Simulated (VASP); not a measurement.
Here is a VASP 6.6.1 calculation.

Contents of INCAR:

```
PREC     = Accurate       # precision mode
ENCUT    = 520            # plane-wave cutoff, eV
EDIFF    = 1E-6           # SCF threshold, eV
ISMEAR   = 0              # smearing method
SIGMA    = 0.02           # smearing width, eV
LREAL    = F              # projectors in reciprocal space
LASPH    = T              # aspherical terms in the spheres
NELM     = 100            # most SCF steps
ALGO     = Normal         # electronic algorithm
ISIF     = 2              # what is computed and relaxed
LWAVE    = F              # write WAVECAR
LCHARG   = F              # write CHGCAR
GGA      = PS             # functional
NBANDS   = 36             # bands
```

Contents of KPOINTS:

```
Automatic mesh
0
Gamma
  12 12 4
```

Contents of POSCAR:

```
HgTe
1.0
    4.5580418684      0.0000000000      0.0000000000
   -2.2790209342      3.9473800496      0.0000000000
    0.0000000000      0.0000000000     10.0633218026
Hg Te
3 3
Direct
    0.3566021729      0.3566021729      0.0000000000
    0.0000000000      0.6433978271      0.6666666667
    0.6433978271      0.0000000000      0.3333333333
    0.4619450379      0.4619450379      0.5000000000
    0.0000000000      0.5380549621      0.1666666667
    0.5380549621      0.0000000000      0.8333333333
```

Potentials or basis: VASP PAW PBE potentials, release 64 (Hg, Te).

Launch:

```console
$ cat potpaw_PBE.64/Hg/POTCAR potpaw_PBE.64/Te/POTCAR > POTCAR
$ mpirun -np 1 vasp_std > vasp.out
```

Problem. What does it give for the largest force?

Solution. 0.033 eV/Å.

Problem. Estimate the pressure.

Solution. -0.1 GPa.

Problem. What does it give for the band gap on the k mesh?

Solution. 0.31 eV, indirect (least direct gap 0.46 eV).

Stress tensor (GPa, compression positive):
```
-0.22  0.00  0.00
 0.00 -0.22  0.00
 0.00  0.00  0.19
```

Caveat: the PAW data sets were made with another functional, which shifts forces and pressure a little; spin-orbit coupling is left out, which moves the levels of the heavy elements. A k mesh can miss the band edges.

The PBEsol single point behind this (6 atoms in its input) took 6.4 min of wall time on one MPI rank of Intel Xeon 6975P-C. The host was shared with other jobs.
